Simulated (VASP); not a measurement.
Write the native input for VASP 6.6.1 that does the following.

```yaml
Task: single point
Functional: PBEsol
Potentials_or_basis: VASP PAW PBE potentials, release 64 (Br)
Cutoff: 500 eV
k_mesh: 6 × 6 × 6
Occupations: gaussian, width 0.1 eV
Spin: no spin polarisation
Dipole_correction: no
Further_INCAR_settings: ALGO = Normal; EDIFF = 1e-06; NBANDS = 14
```

The structure of Br lies in POSCAR:

```
Br
1.0
    2.1440958334      1.2378943066      3.4470674544
   -2.1440958334      1.2378943066      3.4470674544
    0.0000000000     -2.4757886132      3.4470674544
Br
2
Direct
    0.2502108813      0.2502108813      0.2502108813
    0.7497891187      0.7497891187      0.7497891187
```

One way to write it, as run:

INCAR

```
SYSTEM = Br
PREC = Accurate
ENCUT = 500
EDIFF = 1E-6
ISMEAR = 0
SIGMA = 0.1
LREAL = .FALSE.
LASPH = .TRUE.
NELM = 120
ALGO = Normal
ISIF = 2
LWAVE = .FALSE.
LCHARG = .TRUE.
GGA = PS
LELF = .TRUE.
LVHAR = .TRUE.
NBANDS = 14
GGA_COMPAT = .FALSE.
```

KPOINTS

```
Automatic mesh
0
G
  6 6 6
  0 0 0
```

Potentials or basis: VASP PAW PBE potentials, release 64 (Br).

Launch:

```console
$ cat potpaw_PBE.64/Br/POTCAR > POTCAR
$ mpirun -np 1 vasp_std > vasp.out
```

Results of the run:

```
Pressure               : 0.2 GPa
Largest force          : 0.018 eV/Å
Band gap on the k mesh : zero (bands 7 and 8 overlap by 3.10 eV)
```

Caveat: the PAW data sets were made with another functional, which shifts forces and pressure a little.

Wall time 15 s on 1 thread of Intel(R) Xeon(R) Processor (Emerald Rapids), on a shared host, peak memory 0.17 GiB.
